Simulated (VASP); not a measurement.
Wanted: the native input for a VASP 6.6.1 run.

```yaml
Task: single point
Functional: r2SCAN
Potentials_or_basis: VASP PAW PBE potentials, release 64 (C, Si)
Cutoff: 580 eV
k_mesh: 9 × 9 × 1
Occupations: gaussian, width 0.02 eV
Spin: no spin polarisation
Dipole_correction: yes
Further_INCAR_settings: ALGO = Normal; EDIFF = 1e-06; NBANDS = 11
```

System: SiC, a slab with vacuum.

```xyz
2
Lattice="3.0830 0.0000 0.0000 -1.5415 2.6700 0.0000 0.0000 0.0000 28.0000" Properties=species:S:1:pos:R:3 pbc="T T T"
C     0.0000    1.7800   14.4285
Si    1.5415    0.8900   13.5715
```

The input as run:

POSCAR

```
SiC
1.0
    3.0830000000      0.0000000000      0.0000000000
   -1.5415000000      2.6699563199      0.0000000000
    0.0000000000      0.0000000000     28.0000000000
C Si
1 1
Direct
    0.3333333333      0.6666666667      0.5153035714
    0.6666666667      0.3333333333      0.4846964286
```

INCAR.step1

```
SYSTEM = SiC
PREC = Accurate ; ENCUT = 580
ISMEAR = 0 ; SIGMA = 0.02
LREAL = .False. ; LASPH = .True.
NELM = 120 ; LDIPOL = .True.
IDIPOL = 3 ; DIPOL = 0.5 0.5 0.500
NBANDS = 11 ; GGA = PE
ALGO = Normal ; EDIFF = 1E-5
LWAVE = .True. ; LCHARG = .False.
GGA_COMPAT = .False. ; NELMDL = -8
```

INCAR.step2

```
SYSTEM = SiC
PREC = Accurate ; ENCUT = 580
EDIFF = 1E-6 ; ISMEAR = 0
SIGMA = 0.02 ; LREAL = .False.
LASPH = .True. ; NELM = 120
ALGO = Normal ; ISIF = 2
LWAVE = .False. ; LCHARG = .True.
LDIPOL = .True. ; IDIPOL = 3
DIPOL = 0.5 0.5 0.500 ; METAGGA = R2SCAN
LMIXTAU = .True. ; LELF = .True.
LVHAR = .True. ; LVACPOTAV = .True.
NBANDS = 11 ; ISTART = 1
GGA_COMPAT = .False.
```

KPOINTS

```
regular mesh
0
Gamma
  9 9 1
  0 0 0
```

Potentials or basis: VASP PAW PBE potentials, release 64 (C, Si).

Launch:

```console
$ cat potpaw_PBE.64/C/POTCAR potpaw_PBE.64/Si/POTCAR > POTCAR
$ cp INCAR.step1 INCAR
$ mpirun -np 1 vasp_std > vasp.out
$ cp INCAR.step2 INCAR
$ mpirun -np 1 vasp_std > vasp.out
```

Results of the run:

* Largest force: 6.011 eV/Å
* Band gap on the k mesh: 0.01 eV (least direct gap 0.32 eV)

Caveat: the smearing spreads over this small gap; semilocal functionals underestimate gaps, and a narrow one can read as zero; the PAW data sets were made with another functional, which shifts forces and pressure a little.

Run time: 110 s on 1 thread of Intel(R) Xeon(R) 6975P-C (Granite Rapids), with other jobs on the host, peak memory 0.41 GiB.
